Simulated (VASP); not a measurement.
# Li (Im-3m) in VASP: further runs

Li is run at these levels: RPBE, revPBE+D3(BJ); tasks: relaxation of cell and atoms.

All numbers are computed with VASP 6.6.1; they aren't measurements. Logs are shortened: lines on timing, memory, paths and dates and some standing lists are left out, and cuts for length are marked.

## Step 1: The cell of the first run

It takes space group Im-3m (No. 229, cubic). The conventional cell has a = 3.509 Å, b = 3.509 Å, c = 3.509 Å, α = 90.00°, β = 90.00°, γ = 90.00°. Within 4.0 Å of Li (site symmetry m-3m) lie 14 Li at 3.04 to 3.51 Å.

## Step 2: Relaxation of cell and atoms, RPBE

INCAR

```
SYSTEM = Li
  PREC = Accurate
  ENCUT = 750
  EDIFF = 1E-7
  ISMEAR = -1
  SIGMA = 0.1
  LREAL = .FALSE.
  LASPH = .TRUE.
  NELM = 120
  ALGO = Normal
  ISIF = 3
  LWAVE = .FALSE.
  LCHARG = .FALSE.
  GGA = RP
  IBRION = 2
  NSW = 80
  EDIFFG = -0.02
  GGA_COMPAT = .FALSE.
  NELMIN = 4
```

KPOINTS

```
regular mesh
0
G
  11 11 11
  0 0 0
```

POSCAR

```
Li
1.0
   -1.7546500000      1.7546500000      1.7546500000
    1.7546500000     -1.7546500000      1.7546500000
    1.7546500000      1.7546500000     -1.7546500000
Li
1
Direct
    0.0000000000      0.0000000000      0.0000000000
```

Potentials or basis: VASP PAW PBE potentials, release 64 (Li_sv).

Command:

```bash
cat potpaw_PBE.64/Li_sv/POTCAR > POTCAR
mpirun -np 1 vasp_std > vasp.out
```

OUTCAR:

```text
SYSTEM = Li
   PREC = Accurate
   ENCUT = 750
   EDIFF = 1E-7
   ISMEAR = -1
   LREAL = .FALSE.
   LASPH = .TRUE.
   NELM = 120
   ISIF = 3
   GGA = RP
   IBRION = 2
   NSW = 80
   EDIFFG = -0.02
   NELMIN = 4

 ion  position               nearest neighbor table
   1  0.000  0.000  0.000-

  LATTYP: Found a body centered cubic cell.
 ALAT       =     3.5093000000

  Lattice vectors:

 A1 = (  -1.7546500000,   1.7546500000,   1.7546500000)
 A2 = (   1.7546500000,  -1.7546500000,   1.7546500000)
 A3 = (   1.7546500000,   1.7546500000,  -1.7546500000)

Analysis of symmetry for initial positions (statically):
=====================================================================
 Subroutine PRICEL returns:
 Original cell was already a primitive cell.

 Routine SETGRP: Setting up the symmetry group for a
 body centered cubic supercell.

 Subroutine GETGRP returns: Found 48 space group operations
 (whereof 48 operations were pure point group operations)
 out of a pool of 48 trial point group operations.

The static configuration has the point symmetry O_h .

Analysis of symmetry for dynamics (positions and initial velocities):
=====================================================================
 Subroutine PRICEL returns:
 Original cell was already a primitive cell.

 Routine SETGRP: Setting up the symmetry group for a
 body centered cubic supercell.

 Subroutine GETGRP returns: Found 48 space group operations
 (whereof 48 operations were pure point group operations)
 out of a pool of 48 trial point group operations.

The dynamic configuration has the point symmetry O_h .

 Subroutine INISYM returns: Found 48 space group operations
 (whereof 48 operations are pure point group operations),
 and found     1 'primitive' translations

----------------------------------------------------------------------------------------

                                     Primitive cell

  volume of cell :      21.6088

  direct lattice vectors                    reciprocal lattice vectors
    -1.754650000  1.754650000  1.754650000     0.000000000  0.284957114  0.284957114
     1.754650000 -1.754650000  1.754650000     0.284957114  0.000000000  0.284957114
     1.754650000  1.754650000 -1.754650000     0.284957114  0.284957114  0.000000000

  length of vectors
     3.039142950  3.039142950  3.039142950     0.402990215  0.402990215  0.402990215

[... 88 lines left out ...]
   PSTRESS=    0.0 pullay stress
   NELECT =       3.0000    total number of electrons
   NUPDOWN=      -1.0000    fix difference up-down
   EMIN   =  10.00;   EMAX   =-10.00  energy-range for DOS
   EFERMI =   0.00;   METHOD = LEGACY
   ISMEAR =    -1;   SIGMA  =   0.10  broadening in eV -4-tet -1-fermi 0-gaus
   EFERMI_NEDOS =   21; number of points for ismear=-14 and -15
   IALGO  =     38    algorithm
   IMIX   =      4    mixing-type and parameters
     AMIX     =   0.40;   BMIX     =  1.00
     AMIX_MAG =   1.60;   BMIX_MAG =  1.00
  volume/ion in A,a.u.               =      21.61       145.82
  Fermi-wavevector in a.u.,A,eV,Ry     =   0.847692  1.601906  9.776898  0.718582
  Thomas-Fermi vector in A             =   1.963238
   LORBIT       =      0    0 simple, 1 ext, 2 COOP (PROOUT), +10 PAW based schemes
   GGA     = RP    functional components
   LHFCALC =     F    Hartree Fock is set to
   AEXX    =    0.0000 exact exchange contribution
   IVDW    =     0    specifies the selected vdW correction
   LEPSILON=     F    determine dielectric tensor
   LRPA    =     F    only Hartree local field effects (RPA)
 conjugate gradient relaxation of ions
 non-spin polarized calculation
  energy-cutoff  :      750.00
  volume of cell :       21.61
 maximum number of plane-waves:      1024
   NGX = 13   NGY = 13   NGZ = 13

--------------------------------------- Ionic step        1  -------------------------------------------

 number of electron       2.9999999 magnetization

 Free energy of the ion-electron system (eV)
  ---------------------------------------------------
  ext. energy  EPLUGINS =         0.00000000
  ---------------------------------------------------
  free energy    TOTEN  =        -1.82241640 eV

  energy without entropy =       -1.80828094  energy(sigma->0) =       -1.81534867

------------------------ aborting loop because EDIFF is reached ----------------------------------------

  FORCE on cell =-STRESS in cart. coord.  units (eV):
  Direction    XX          YY          ZZ          XY          YZ          ZX
  --------------------------------------------------------------------------------------
  -------------------------------------------------------------------------------------
  Total       -0.0679260     -0.0679260     -0.0679260      0.0000000      0.0000000      0.0000000
  in kB       -5.0363405     -5.0363405     -5.0363405      0.0000000      0.0000000      0.0000000
  external PRESSURE =      -5.0363405 kB  Pullay stress =       0.0000000 kB
[... 57 lines left out ...]
--------------------------------------- Ionic step        3  -------------------------------------------

 number of electron       3.0000004 magnetization

 Free energy of the ion-electron system (eV)
  ---------------------------------------------------
  ext. energy  EPLUGINS =         0.00000000
  ---------------------------------------------------
  free energy    TOTEN  =        -1.82369718 eV

  energy without entropy =       -1.80974103  energy(sigma->0) =       -1.81671910

 E-fermi :   0.6380     XC(G=0):  -6.9482

 val. band max:        0.6299252181   @ k =   0.4545   0.0000   0.0000
 cond. band min:       0.8021235410   @ k =   0.1818   0.1818   0.1818
 fundamental gap:      0.1721983229
 Fermi energy:         0.6379647444

 k-point     1 :       0.0000    0.0000    0.0000
  band No.  band energies     occupation
      1     -46.1439      2.00000
      2      -2.9332      2.00000
      3      15.1977      0.00000
      4      15.1977      0.00000
      5      15.1977      0.00000
[... 177 lines left out ...]
 k-point    24 :       0.3636    0.1818    0.0909
  band No.  band energies     occupation
      1     -46.1262      2.00000
      2       1.8426      0.00001
      3       3.8351      0.00000
      4       7.2719      0.00000
      5       9.8178      0.00000

 [... further k-points ...]

------------------------ aborting loop because EDIFF is reached ----------------------------------------

  FORCE on cell =-STRESS in cart. coord.  units (eV):
  Direction    XX          YY          ZZ          XY          YZ          ZX
  --------------------------------------------------------------------------------------
  -------------------------------------------------------------------------------------
  Total        0.0014966      0.0014966      0.0014966     -0.0000000      0.0000000     -0.0000000
  in kB        0.1153037      0.1153037      0.1153037     -0.0000000      0.0000000     -0.0000000
  external PRESSURE =       0.1153037 kB  Pullay stress =       0.0000000 kB
[... 16 lines left out ...]
  FREE ENERGIE OF THE ION-ELECTRON SYSTEM (eV)
  ---------------------------------------------------
  free  energy   TOTEN  =        -1.8236971785 eV

  energy  without entropy=       -1.8097410266  energy(sigma->0) =       -1.81671910

 reached required accuracy - stopping structural energy minimisation
```

Run time: 26 s. Hardware: 1 thread of Intel Xeon 8481C, shared host; peak memory 0.15 GiB.

Results:

* Free energy: -1.8237 eV
* Relaxed volume: 20.80 Å³/atom
* Relaxed cell: a = 3.001 Å, b = 3.001 Å, c = 3.001 Å, α = 109.47°, β = 109.47°, γ = 109.47°
* Space group after relaxing (to 0.1 Å): Im-3m (No. 229)
* Energy gained by relaxing: 1.3 meV/atom
* Ionic steps: 3
* Pressure after relaxing: 0.0 GPa
* Band gap on the k mesh: zero (an odd number of electrons rules out a gap without spin polarisation)

Step by step:
| step | energy change (eV) | largest force (eV/Å) | pressure (GPa) | volume (Å³) |
| --- | --- | --- | --- | --- |
| 1 | 0.0000 | 0.0000 | -0.50 | 21.61 |
| 2 | -0.0006 | 0.0000 | -0.38 | 21.40 |
| 3 | -0.0013 | 0.0000 | 0.01 | 20.80 |

Final structure:
```yaml
crystal:
  lattice:
    - [-1.73236, 1.73236, 1.73236]
    - [1.73236, -1.73236, 1.73236]
    - [1.73236, 1.73236, -1.73236]
  atoms:
    - { symbol: Li, position: [0.00000, 0.00000, 0.00000] }
```

Caveat: the PAW data sets were made with another functional, which shifts forces and pressure a little.

## Step 3: Relaxation of cell and atoms, revPBE+D3(BJ)

INCAR

```
SYSTEM = Li
PREC = Accurate
ENCUT = 750
EDIFF = 1E-7
ISMEAR = -1
SIGMA = 0.1
LREAL = .FALSE.
LASPH = .TRUE.
NELM = 120
ALGO = Normal
ISIF = 3
LWAVE = .FALSE.
LCHARG = .FALSE.
GGA = RE
IVDW = 12
IBRION = 2
NSW = 80
EDIFFG = -0.02
GGA_COMPAT = .FALSE.
NELMIN = 4
```

KPOINTS

```
Automatic mesh
0
G
  11 11 11
  0 0 0
```

POSCAR is that of step 2.

Potentials or basis: VASP PAW PBE potentials, release 64 (Li_sv).

Command:

```bash
cat potpaw_PBE.64/Li_sv/POTCAR > POTCAR
mpirun -np 1 vasp_std > vasp.out
```

It took 24 s on 1 thread of Intel Xeon 8481C, shared host; peak memory 0.16 GiB.

The run converged. Its results:

* Free energy: -2.1701 eV
* Relaxed volume: 17.22 Å³/atom
* Relaxed cell: a = 2.818 Å, b = 2.818 Å, c = 2.818 Å, α = 109.47°, β = 109.47°, γ = 109.47°
* Space group after relaxing (to 0.1 Å): Im-3m (No. 229)
* Energy gained by relaxing: 40.3 meV/atom
* Ionic steps: 4
* Pressure after relaxing: 0.1 GPa
* Band gap on the k mesh: zero (an odd number of electrons rules out a gap without spin polarisation)
* Dispersion energy per atom: -0.387 eV

The path:
| step | energy change (eV) | largest force (eV/Å) | pressure (GPa) | volume (Å³) |
| --- | --- | --- | --- | --- |
| 1 | 0.0000 | 0.0000 | -2.61 | 21.61 |
| 2 | -0.0162 | 0.0000 | -2.16 | 20.53 |
| 3 | -0.0379 | 0.0000 | -0.79 | 18.26 |
| 4 | -0.0403 | 0.0000 | 0.10 | 17.22 |

Final structure:
```yaml
crystal:
  lattice:
    - [-1.62679, 1.62679, 1.62679]
    - [1.62679, -1.62679, 1.62679]
    - [1.62679, 1.62679, -1.62679]
  atoms:
    - { symbol: Li, position: [0.00000, 0.00000, 0.00000] }
```

Levels at points of the mesh, in eV from the Fermi level:
| k point | band 1 | band 2 | band 3 | band 4 | band 5 |
| --- | --- | --- | --- | --- | --- |
| (0.00, 0.00, 0.00) | -46.43 | -3.83 | 16.63 | 16.63 | 16.63 |

Caveat: the volume moved by over 15 % at a fixed basis, so the end points are rough; the PAW data sets were made with another functional, which shifts forces and pressure a little.

The gap in the log of VASP goes by the Fermi energy; the results here count the filled bands.